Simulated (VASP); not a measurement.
A run of VASP 6.6.1 is set up as follows.

POSCAR

```
Co2CuSe4
1.0
    0.0000000000      5.0501790000      5.0501790000
    5.0501790000      0.0000000000      5.0501790000
    5.0501790000      5.0501790000      0.0000000000
Cu Co Se
2 4 8
Direct
    0.1250000000      0.1250000000      0.1250000000
    0.8750000000      0.8750000000      0.8750000000
    0.5000000000      0.5000000000      0.5000000000
    0.0000000000      0.5000000000      0.5000000000
    0.5000000000      0.5000000000      0.0000000000
    0.5000000000      0.0000000000      0.5000000000
    0.2570000000      0.2570000000      0.2570000000
    0.2710000000      0.7430000000      0.7430000000
    0.2570000000      0.2570000000      0.7290000000
    0.7430000000      0.2710000000      0.7430000000
    0.7290000000      0.2570000000      0.2570000000
    0.7430000000      0.7430000000      0.7430000000
    0.2570000000      0.7290000000      0.2570000000
    0.7430000000      0.7430000000      0.2710000000
```

File INCAR.step1:

```
  ALGO = Normal
  EDIFF = 1E-4
  ENCUT = 520
  GGA = PE
  ISMEAR = -1
  LASPH = T
  LCHARG = F
  LREAL = F
  LWAVE = T
  NBANDS = 66
  NELM = 60
  PREC = Accurate
  SIGMA = 0.1
```

File INCAR.step2:

```
  ALGO = Normal
  EDIFF = 1E-7
  ENCUT = 520
  ISIF = 2
  ISMEAR = -1
  ISTART = 1
  LASPH = T
  LCHARG = T
  LELF = T
  LMIXTAU = T
  LREAL = F
  LVHAR = T
  LWAVE = F
  METAGGA = R2SCAN
  NBANDS = 66
  NELM = 60
  PREC = Accurate
  SIGMA = 0.1
```

The input KPOINTS:

```
k-points
0
Gamma
  6 6 6
```

Potentials or basis: VASP PAW PBE potentials, release 64 (Cu, Co, Se).

Launch:

```console
$ cat potpaw_PBE.64/Cu/POTCAR potpaw_PBE.64/Co/POTCAR potpaw_PBE.64/Se/POTCAR > POTCAR
$ cp INCAR.step1 INCAR
$ mpirun -np 1 vasp_std > vasp.out
$ cp INCAR.step2 INCAR
$ mpirun -np 1 vasp_std > vasp.out
```

Question: Predict the band gap on the k mesh.

Answer: Zero (bands 53 and 54 overlap by 0.75 eV).

Question: What does it give for the pressure?

Answer: -5.2 GPa.

Question: Estimate the largest force.

Answer: 1.557 eV/Å.

Forces in eV/Å, atoms in the order of the input:
```
Cu   0.000  0.000  0.000
Cu   0.000  0.000  0.000
Co   0.000  0.000  0.000
Co   0.000  0.000  0.000
Co   0.000  0.000  0.000
Co   0.000  0.000  0.000
Se   0.899  0.899  0.899
Se  -0.899  0.899  0.899
Se  -0.899 -0.899  0.899
Se   0.899 -0.899  0.899
Se   0.899 -0.899 -0.899
Se  -0.899 -0.899 -0.899
Se  -0.899  0.899 -0.899
Se   0.899  0.899 -0.899
```

Caveat: the cell stands under tension; the PAW data sets were made with another functional, which shifts forces and pressure a little; the run has no spin polarisation. Spin polarisation is off, so any magnetic state and its effect on volume and gap are missing.

Run time: the r2SCAN single point behind this (14 atoms in its input) took 22 min of wall time on one MPI rank of Intel Xeon Platinum 8559C (Emerald Rapids). The host was shared with other jobs, which can slow a run.
